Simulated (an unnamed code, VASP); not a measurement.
## One calculation of Ag, two programs

POSCAR

```
Ag
1.0
    2.8180527337      0.0000000000      0.0000000000
   -1.4090263668      2.4405052566      0.0000000000
    0.0000000000      0.0000000000      9.6089995195
Ag
4
Direct
    0.3333333333      0.6666666667      0.2500000000
    0.6666666667      0.3333333333      0.7500000000
    0.0000000000      0.0000000000      0.0000000000
    0.0000000000      0.0000000000      0.5000000000
```

The input INCAR.step1:

```
SYSTEM = Ag
ALGO = Normal
EDIFF = 1E-4
ENCUT = 520
GGA = PE
ISMEAR = 0
LASPH = .TRUE.
LCHARG = .FALSE.
LREAL = .FALSE.
LWAVE = .TRUE.
NBANDS = 30
NELM = 80
PREC = Accurate
SIGMA = 0.15
```

INCAR.step2

```
SYSTEM = Ag
ALGO = Normal
EDIFF = 1E-6
ENCUT = 520
ISIF = 2
ISMEAR = 0
ISTART = 1
LASPH = .TRUE.
LCHARG = .FALSE.
LMIXTAU = .TRUE.
LREAL = .FALSE.
LWAVE = .FALSE.
METAGGA = R2SCAN
NBANDS = 30
NELM = 80
PREC = Accurate
SIGMA = 0.15
```

The input KPOINTS:

```
k-points
0
G
  18 18 6
  0 0 0
```

Input for the unnamed code:

```yaml
crystal:
  lattice:
    - [2.8180527337, 0.0, 0.0]
    - [-1.4090263668, 2.4405052566, 0.0]
    - [0.0, 0.0, 9.6089995195]
  atoms:
    - { symbol: Ag, position: [0.3333333333, 0.6666666667, 0.25] }
    - { symbol: Ag, position: [0.6666666667, 0.3333333333, 0.75] }
    - { symbol: Ag, position: [0.0, 0.0, 0.0] }
    - { symbol: Ag, position: [0.0, 0.0, 0.5] }
basis:
  ecutwfc: 500
kpoints:
  mp_grid: { grid: [18, 18, 6] }
hamiltonian:
  xc: r2scan
scf:
  occupations: { method: gaussian, width: 0.15 }
output:
  forces: true
  stress: true
  eigenvalues: true
```

Change from the starting cell: strain -0.030 along x and y, +0.015 along z, atoms carried along.

Alike in both runs: task single point; functional r2SCAN; k mesh 18 × 18 × 6; occupations gaussian, width 0.15 eV; no spin polarisation.

|  | VASP | unnamed code |
| --- | --- | --- |
| version | VASP 6.6.1 | unnamed code |
| potentials or method | VASP PAW PBE potentials, release 64 (Ag) | scalar-relativistic, plane waves, PAW |
| plane-wave cutoff (eV) | 520 | 500 |
| valence electrons in the cell | 44 | 76 |

```tsv
	VASP	unnamed code	unnamed code less VASP
gap on the k mesh at the Fermi level (eV)	none	none	-
pressure (GPa)	6.0	5.8	-0.21
traceless stress, the component that is largest in VASP (GPa)	-3.63	-3.56	+0.064
```

VASP's potentials were made for PBE, not for r2SCAN. A gap of «none» marks a metal or a gap that the smearing closes. The functional is the same, so the differences come from potentials, cutoffs and numerics. VASP's potentials hold 44 valence electrons a cell and the unnamed code's 76, so a difference there can come from the potentials and not from the codes.

Cost of the runs:

|  | unnamed code | VASP |
| --- | --- | --- |
| wall time | 11 s | not given |
| run on | 2 threads | 1 core |
| processor | virtual AMD Turin (Zen 5) | Intel Xeon 8259CL |
| launch command | `dft run input.yaml --threads 2 --pin off --max-ram 5120MiB --backend cpu --events-out ev --progress --plain --runs-dir out` | `mpirun -np 1 vasp_std > vasp.out` |

Each run was timed once on a shared host, so it is rough. A time includes anything else that the run computed. The unnamed code was a development build. These times show the scale of the cost.
